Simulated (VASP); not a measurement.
# Be (P6_3/mmc) in VASP: a series of runs

Be is run at these levels: PBEsol; tasks: single point, relaxation of cell and atoms.

Program: VASP 6.6.1. These are calculated values, not measurements. Logs are shortened: lines on timing, memory, paths and dates and some standing lists are left out, and cuts for length are marked.

## (1) The cell of the first run

Symmetry: P6_3/mmc, No. 194, hexagonal system. Conventional cell: a = 2.152 Å, b = 2.152 Å, c = 3.409 Å, α = 90.00°, β = 90.00°, γ = 120.00°. Be (site symmetry -6m2) has 12 Be at 2.11 to 2.15 Å within 2.8 Å.

## (2) Single point, PBEsol

INCAR

```
ALGO = Normal ; EDIFF = 1E-6
ENCUT = 520 ; GGA = PS
ISIF = 2 ; ISMEAR = -1
LASPH = True ; LCHARG = False
LREAL = False ; LWAVE = False
NBANDS = 9 ; NELM = 60
PREC = Accurate ; SIGMA = 0.1
```

KPOINTS

```
k-points
0
Gamma
  24 24 12
```

POSCAR

```
Be
1.0
    2.1520676201      0.0000000000      0.0000000000
   -1.0760338101      1.8637452296      0.0000000000
    0.0000000000      0.0000000000      3.4091684359
Be
2
Direct
    0.3333333333      0.6666666667      0.2500000000
    0.6666666667      0.3333333333      0.7500000000
```

Potentials or basis: VASP PAW PBE potentials, release 64 (Be).

Run with:

```bash
> cat potpaw_PBE.64/Be/POTCAR > POTCAR
> mpirun -np 1 vasp_std > vasp.out
```

OUTCAR:

```text
EDIFF = 1E-6
   ENCUT = 520
   GGA = PS
   ISIF = 2
   ISMEAR = -1
   LASPH = True
   LREAL = False
   NELM = 60
   PREC = Accurate

 ion  position               nearest neighbor table
   1  0.333  0.667  0.250-   2 2.11   2 2.11   2 2.11   2 2.11   2 2.11   2 2.11
   2  0.667  0.333  0.750-   1 2.11   1 2.11   1 2.11   1 2.11   1 2.11   1 2.11

  LATTYP: Found a hexagonal cell.
 ALAT       =     2.1520676201
 C/A-ratio  =     1.5841362995

  Lattice vectors:

 A1 = (   2.1520676201,   0.0000000000,   0.0000000000)
 A2 = (  -1.0760338101,   1.8637452296,   0.0000000000)
 A3 = (   0.0000000000,   0.0000000000,   3.4091684359)

Analysis of symmetry for initial positions (statically):
=====================================================================
 Subroutine PRICEL returns:
 Original cell was already a primitive cell.

 Routine SETGRP: Setting up the symmetry group for a
 hexagonal supercell.

 Subroutine GETGRP returns: Found 24 space group operations
 (whereof 12 operations were pure point group operations)
 out of a pool of 24 trial point group operations.

The static configuration has the point symmetry D_3d.
 The point group associated with its full space group is D_6h.

Analysis of symmetry for dynamics (positions and initial velocities):
=====================================================================
 Subroutine PRICEL returns:
 Original cell was already a primitive cell.

 Routine SETGRP: Setting up the symmetry group for a
 hexagonal supercell.

 Subroutine GETGRP returns: Found 24 space group operations
 (whereof 12 operations were pure point group operations)
 out of a pool of 24 trial point group operations.

The dynamic configuration has the point symmetry D_3d.
 The point group associated with its full space group is D_6h.

 Subroutine INISYM returns: Found 24 space group operations
 (whereof 12 operations are pure point group operations),
 and found     1 'primitive' translations

----------------------------------------------------------------------------------------

                                     Primitive cell

  volume of cell :      13.6739

  direct lattice vectors                    reciprocal lattice vectors
     2.152067620  0.000000000  0.000000000     0.464669414  0.268277011  0.000000000
    -1.076033810  1.863745230  0.000000000     0.000000000  0.536554023  0.000000000
     0.000000000  0.000000000  3.409168436     0.000000000  0.000000000  0.293326663

  length of vectors
     2.152067620  2.152067620  3.409168436     0.536554023  0.536554023  0.293326663

  position of ions in fractional coordinates (direct lattice)
     0.333333333  0.666666667  0.250000000
     0.666666667  0.333333333  0.750000000

  ion indices of the primitive-cell ions
   primitive index   ion index
                 1           1
                 2           2

----------------------------------------------------------------------------------------

 KPOINTS: k-points

Automatic generation of k-mesh.
 Grid dimensions read from file:
 generate k-points for:   24   24   12

 Generating k-lattice:

  Cartesian coordinates                     Fractional coordinates (reciprocal lattice)
     0.019361226  0.011178209  0.000000000     0.041666667  0.000000000  0.000000000
     0.000000000  0.022356418  0.000000000     0.000000000  0.041666667  0.000000000
     0.000000000  0.000000000  0.024443889     0.000000000  0.000000000  0.083333333

  Length of vectors
     0.022356418  0.022356418  0.024443889

  Shift w.r.t. Gamma in fractional coordinates (k-lattice)
     0.000000000  0.000000000  0.000000000

 Subroutine IBZKPT returns following result:
 ===========================================

 Found    427 irreducible k-points:

 Following reciprocal coordinates:
            Coordinates               Weight
  0.000000  0.000000  0.000000      1.000000
  0.041667  0.000000  0.000000      6.000000
  0.083333 -0.000000  0.000000      6.000000
  0.125000  0.000000  0.000000      6.000000
  0.166667  0.000000  0.000000      6.000000
  0.208333 -0.000000  0.000000      6.000000
[... 16 lines left out ...]
  0.416667  0.041667  0.000000     12.000000
  0.458333  0.041667  0.000000     12.000000
 [... further k-points ...]
   k-points           NKPTS =    427   k-points in BZ     NKDIM =    427   number of bands    NBANDS=      9
   number of dos      NEDOS =    301   number of ions     NIONS =      2
   total plane-waves  NPLWV =   7168
   dimension x,y,z NGX =    16 NGY =   16 NGZ =   28
   dimension x,y,z NGXF=    32 NGYF=   32 NGZF=   56
   ions per type =               2
   NGX,Y,Z   is equivalent  to a cutoff of  12.36, 12.36, 13.65 a.u.
   NGXF,Y,Z  is equivalent  to a cutoff of  24.72, 24.72, 27.31 a.u.
 SYSTEM =  unknown system
   PREC   = accura    normal or accurate (medium, high low for compatibility)
   ISTART =      0    job   : 0-new  1-cont  2-samecut
   ICHARG =      2    charge: 1-file 2-atom 10-const
   ISPIN  =      1    spin polarized calculation?
   LNONCOLLINEAR =      F non collinear calculations
   LSORBIT =      F    spin-orbit coupling
   LASPH  =      T    aspherical Exc in radial PAW
   ENCUT  =  520.0 eV  38.22 Ry    6.18 a.u.   4.00  4.00  6.34*2*pi/ulx,y,z
   NELM   =     60;   NELMIN=  2; NELMDL= -5     # of ELM steps
   EDIFF  = 0.1E-05   stopping-criterion for ELM
   LREAL  =      F    real-space projection
   EDIFFG = 0.1E-04   stopping-criterion for IOM
   NSW    =      0    number of steps for IOM
   IBRION =     -1    ionic relax: 0-MD 1-quasi-New 2-CG
   NFREE  =      0    steps in history (QN), initial steepest desc. (CG)
   ISIF   =      2    stress and relaxation
   ISYM   =      2    0-nonsym 1-usesym 2-fastsym
   POTIM  = 0.5000    time-step for ionic-motion
   TEBEG  =    0.0;   TEEND  =   0.0 temperature during run
   PSTRESS=    0.0 pullay stress
   NELECT =       4.0000    total number of electrons
   NUPDOWN=      -1.0000    fix difference up-down
   EMIN   =  10.00;   EMAX   =-10.00  energy-range for DOS
   EFERMI =   0.00;   METHOD = LEGACY
   ISMEAR =    -1;   SIGMA  =   0.10  broadening in eV -4-tet -1-fermi 0-gaus
   EFERMI_NEDOS =   21; number of points for ismear=-14 and -15
   IALGO  =     38    algorithm
   IMIX   =      4    mixing-type and parameters
     AMIX     =   0.40;   BMIX     =  1.00
     AMIX_MAG =   1.60;   BMIX_MAG =  1.00
  volume/ion in A,a.u.               =       6.84        46.14
  Fermi-wavevector in a.u.,A,eV,Ry     =   1.086754  2.053667 16.068942  1.181034
  Thomas-Fermi vector in A             =   2.222898
   LORBIT       =      0    0 simple, 1 ext, 2 COOP (PROOUT), +10 PAW based schemes
   GGA     = PS    functional components
   LHFCALC =     F    Hartree Fock is set to
   AEXX    =    0.0000 exact exchange contribution
   IVDW    =     0    specifies the selected vdW correction
   LEPSILON=     F    determine dielectric tensor
   LRPA    =     F    only Hartree local field effects (RPA)
 non-spin polarized calculation
  energy-cutoff  :      520.00
  volume of cell :       13.67
 maximum number of plane-waves:       379
   NGX =  9   NGY =  9   NGZ = 13

 number of electron       4.0000000 magnetization

 Free energy of the ion-electron system (eV)
  ---------------------------------------------------
  ext. energy  EPLUGINS =         0.00000000
  ---------------------------------------------------
  free energy    TOTEN  =        -7.87172916 eV

  energy without entropy =       -7.86635723  energy(sigma->0) =       -7.86904319

 E-fermi :   8.2475     XC(G=0): -11.0952

 val. band max:        8.2280250684   @ k =   0.2917   0.2917   0.0000
 cond. band min:       8.2604684405   @ k =   0.2917   0.2917   0.0000
 fundamental gap:      0.0324433721
 Fermi energy:         8.2475226588

 k-point     1 :       0.0000    0.0000    0.0000
  band No.  band energies     occupation
      1      -3.8821      2.00000
      2       3.1900      2.00000
      3       9.8211      0.00000
      4      26.3065      0.00000
      5      26.3065      0.00000
      6      29.4200      0.00000
      7      29.4200      0.00000
      8      31.6260      0.00000
      9      37.9865      0.00000

 k-point     2 :       0.0417    0.0000    0.0000
  band No.  band energies     occupation
      1      -3.8298      2.00000
      2       3.2628      2.00000
      3       9.8293      0.00000
      4      25.8224      0.00000
      5      25.9109      0.00000
      6      29.4420      0.00000
      7      29.6564      0.00000
      8      31.5294      0.00000
      9      37.0133      0.00000

 k-point     3 :       0.0833   -0.0000    0.0000
  band No.  band energies     occupation
      1      -3.6726      2.00000
      2       3.4808      2.00000
      3       9.8521      0.00000
      4      24.5591      0.00000
      5      25.0350      0.00000
      6      29.4744      0.00000
      7      30.0226      0.00000
      8      31.2051      0.00000
      9      35.3647      0.00000

 k-point     4 :       0.1250    0.0000    0.0000
  band No.  band energies     occupation
      1      -3.4104      2.00000
      2       3.8439      2.00000
      3       9.8828      0.00000
      4      22.8654      0.00000
      5      24.0239      0.00000
      6      29.4525      0.00000
      7      30.1450      0.00000
      8      30.5524      0.00000
      9      33.5115      0.00000
[... 205 lines left out ...]
 k-point    22 :       0.3750    0.0417    0.0000
  band No.  band energies     occupation
      1       0.8509      2.00000
      2       7.2616      1.99990
      3       9.6627      0.00000
      4      15.3622      0.00000
      5      18.5917      0.00000
      6      18.7320      0.00000
      7      21.9979      0.00000
      8      27.5059      0.00000
      9      31.0422      0.00000

 k-point    23 :       0.4167    0.0417    0.0000
  band No.  band energies     occupation
      1       1.7987      2.00000
      2       6.1315      2.00000
      3      10.9609      0.00000
      4      15.6126      0.00000
      5      16.9255      0.00000
      6      18.0485      0.00000
      7      21.1915      0.00000
      8      27.2901      0.00000
      9      31.0896      0.00000

 k-point    24 :       0.4583    0.0417    0.0000
  band No.  band energies     occupation
      1       2.5975      2.00000
      2       5.2194      2.00000
      3      12.0800      0.00000
      4      15.5490      0.00000
      5      15.9123      0.00000
      6      17.6319      0.00000
      7      20.7769      0.00000
      8      27.1805      0.00000
      9      31.1166      0.00000

 [... further k-points ...]

------------------------ aborting loop because EDIFF is reached ----------------------------------------

  FORCE on cell =-STRESS in cart. coord.  units (eV):
  Direction    XX          YY          ZZ          XY          YZ          ZX
  --------------------------------------------------------------------------------------
  -------------------------------------------------------------------------------------
  Total        1.8530848      1.8530848      1.8595573     -0.0000000      0.0000000      0.0000000
  in kB      217.1275593    217.1275593    217.8859504     -0.0000000      0.0000000      0.0000000
  external PRESSURE =     217.3803564 kB  Pullay stress =       0.0000000 kB

 VOLUME and BASIS-vectors are now :
 -----------------------------------------------------------------------------
  energy-cutoff  :      520.00
  volume of cell :       13.67
      direct lattice vectors                 reciprocal lattice vectors
     2.152067620  0.000000000  0.000000000     0.464669414  0.268277011  0.000000000
    -1.076033810  1.863745230  0.000000000     0.000000000  0.536554023  0.000000000
     0.000000000  0.000000000  3.409168436     0.000000000  0.000000000  0.293326663

 POSITION                                       TOTAL-FORCE (eV/Angst)
 -----------------------------------------------------------------------------------
     -0.00000      1.24250      0.85229         0.000000      0.000000      0.000000
      1.07603      0.62125      2.55688        -0.000000      0.000000      0.000000
 -----------------------------------------------------------------------------------
    total drift:                                0.000000     -0.000000      0.000000

  FREE ENERGIE OF THE ION-ELECTRON SYSTEM (eV)
  ---------------------------------------------------
  free  energy   TOTEN  =        -7.8717291554 eV

  energy  without entropy=       -7.8663572318  energy(sigma->0) =       -7.86904319
```

Run time: 41 s. Hardware: 1 thread of Oxide Virtual Turin-like, shared host; peak memory 0.11 GiB.

Results:

```yaml
Free_energy: -7.8717 eV
Pressure: 21.7 GPa
Band_gap_on_the_k_mesh: zero (bands 2 and 3 overlap by 2.23 eV)
```

Caveat: the cell stands under pressure; the PAW data sets were made with another functional, which shifts forces and pressure a little.

[end of part 1 of 2]

The gap in the log of VASP goes by the Fermi energy; the results here count the filled bands.